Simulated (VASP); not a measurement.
AgB2: single point with PBE

AgB2:

```
CELL_PARAMETERS angstrom
4.83466 -1.47300 0.00569
4.83466 1.47300 0.00569
-0.54519 0.00000 4.76513
ATOMIC_POSITIONS crystal
Ag 0.85181 0.85181 0.84011
Ag 0.31950 0.31950 0.31627
B 0.03178 0.03178 0.56652
B 0.64641 0.64641 0.10151
B 0.56793 0.56793 0.76640
B 0.57711 0.57711 0.40919
```

```
Program                : VASP 6.6.1
Task                   : single point
Functional             : PBE
Potentials or basis    : VASP PAW PBE potentials, release 64 (Ag, B)
Cutoff                 : 520 eV
k mesh                 : 14 × 14 × 8
Occupations            : gaussian, width 0.1 eV
Spin                   : no spin polarisation
Dipole correction      : no
Further INCAR settings : ALGO = Normal; EDIFF = 1e-06; NBANDS = 26
```

* Pressure: -0.1 GPa
* Largest force: 0.015 eV/Å
* Band gap on the k mesh: zero (bands 17 and 18 overlap by 1.29 eV)

Forces on the atoms (eV/Å):
```
Ag  -0.008  0.000  0.013
Ag   0.005  0.000 -0.005
B    0.003  0.000  0.001
B   -0.009  0.000 -0.004
B    0.003  0.000  0.000
B    0.006  0.000 -0.004
```

Levels at points of the mesh, in eV from the Fermi level:
```tsv
k point	band 15	band 16	band 17	band 18	band 19	band 20
(0.00, 0.00, 0.00)	-2.52	-2.48	-1.39	1.33	3.24	4.27
(0.50, 0.00, 0.00)	-2.45	-2.01	-1.33	0.17	1.85	2.39
(0.50, 0.50, 0.00)	-2.97	-2.32	-0.27	3.38	3.69	4.58
(0.00, 0.00, 0.50)	-2.62	-2.40	-1.60	-0.22	1.73	2.77
(0.50, 0.00, 0.50)	-2.80	-2.16	-0.73	0.62	1.14	2.25
(0.50, 0.50, 0.50)	-3.09	-2.66	0.42	2.38	2.98	3.98
```

Wall time 9.9 min on 1 thread of Intel(R) Xeon(R) Platinum 8124M CPU @ 3.00GHz (Skylake/Cascade Lake) (shared host), peak memory 0.71 GiB.
